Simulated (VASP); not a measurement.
Crystal: C.

```
C
1.0
     0.00000    1.78350    1.78350
     1.78350    0.00000    1.78350
     1.78350    1.78350    0.00000
C
2
Cartesian
  0.0000 0.0000 0.0000
  0.9917 0.8918 0.8918
```

- Program: VASP 6.6.1
- Task: relaxation of the atoms
- Functional: PBE
- Potentials or basis: VASP PAW PBE potentials, release 64 (C)
- Cutoff: 520 eV
- k mesh: 2 × 2 × 2
- Occupations: gaussian, width 0.01 eV
- Spin: no spin polarisation

At the start: pressure 38.3 GPa; volume 5.67 Å³/atom.

**Question.** How do energy, volume and symmetry change on relaxing?

**Answer.** Over 16 steps the energy falls by 141.0 meV/atom; space group Fd-3m (No. 227, to 0.05 Å).

Step by step:
| step | energy change (eV) | largest force (eV/Å) | pressure (GPa) |
| --- | --- | --- | --- |
| 1 | 0.0000 | 5.6267 | 38.28 |
| 2 | 3.2578 | 4.9174 | 101.69 |
| 3 | 0.7262 | 10.5286 | 49.95 |
| 4 | -0.2820 | 0.0510 | 33.72 |
| 5 | -0.2820 | 0.0632 | 33.72 |
| 6 | -0.2820 | 0.0600 | 33.72 |
| 7 | -0.2820 | 0.0503 | 33.72 |
| 8 | -0.2820 | 0.0502 | 33.72 |
| 9 | -0.2820 | 0.0500 | 33.72 |
| 10 | -0.2820 | 0.0495 | 33.72 |
| 11 | -0.2820 | 0.0486 | 33.72 |
| 12 | -0.2820 | 0.0469 | 33.72 |
| 13 | -0.2820 | 0.0433 | 33.72 |
| 14 | -0.2820 | 0.0363 | 33.72 |
| 15 | -0.2820 | 0.0221 | 33.72 |
| 16 | -0.2820 | 0.0062 | 33.72 |

Final structure:
```xyz
2
Lattice="0.0000 1.7835 1.7835 1.7835 0.0000 1.7835 1.7835 1.7835 0.0000" Properties=species:S:1:pos:R:3 pbc="T T T"
C     0.0501    1.7835    1.7835
C     0.9417    0.8918    0.8918
```

Caveat: the k points lie up to 1.53 Å⁻¹ apart.

Time and hardware: the PBE relaxation behind this (2 atoms in its input) took 22 s on one MPI rank of Intel Xeon 8259CL. Launch command: `mpirun -np 1 vasp_std > vasp.out`. The host was shared with other jobs, which can slow a run.
